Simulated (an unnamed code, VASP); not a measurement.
**TiN: VASP beside the unnamed code**

```
Ti N
1.0
     2.97263    0.00000    0.00000
     0.00000    2.97263    0.00000
     0.00000    0.00000   25.50983
Ti N
6 6
Direct
  0.50000 0.50000 0.29400
  0.00000 0.00000 0.37640
  0.50000 0.50000 0.45880
  0.00000 0.00000 0.54120
  0.50000 0.50000 0.62360
  0.00000 0.00000 0.70600
  0.00000 0.00000 0.29400
  0.50000 0.50000 0.37640
  0.00000 0.00000 0.45880
  0.50000 0.50000 0.54120
  0.00000 0.00000 0.62360
  0.50000 0.50000 0.70600
```

Alike in both runs: task single point; functional PBEsol; k mesh 12 × 12 × 3; occupations gaussian, width 0.1 eV; no spin polarisation.

|  | VASP | unnamed code |
| --- | --- | --- |
| version | VASP 6.6.1 | unnamed code |
| potentials or method | VASP PAW PBE potentials, release 64 (Ti_sv, N) | scalar-relativistic, plane waves, PAW |
| plane-wave cutoff (eV) | 520 | 420 |
| valence electrons in the cell | 102 | 102 |

```csv
,VASP,unnamed code,unnamed code less VASP
gap on the k mesh at the Fermi level (eV),none,none,-
rms of the force components (eV/Å),0.637,0.639,+0.0014
"work function, face that differs most (eV)",2.51,2.50,-0.004
```

VASP's potentials were made for PBE, not for PBEsol. A gap of «none» marks a metal or a gap that the smearing closes.

How long it took:

|  | VASP | unnamed code |
| --- | --- | --- |
| wall time | not given | 74 s |
| run on | 1 core | 1 thread |
| processor | Intel Xeon 8259CL | Intel Xeon Platinum 8259CL (Skylake/Cascade Lake) |
| launch command | `mpirun -np 1 vasp_std > vasp.out` | `dft run input.yaml --threads 1 --pin off --max-ram 2560MiB --backend cpu --events-out ev --progress --plain --runs-dir out` |

Each time is that of a single run on a host shared with other jobs, which can slow it. A time includes anything else that the run computed. The unnamed code was a development build.
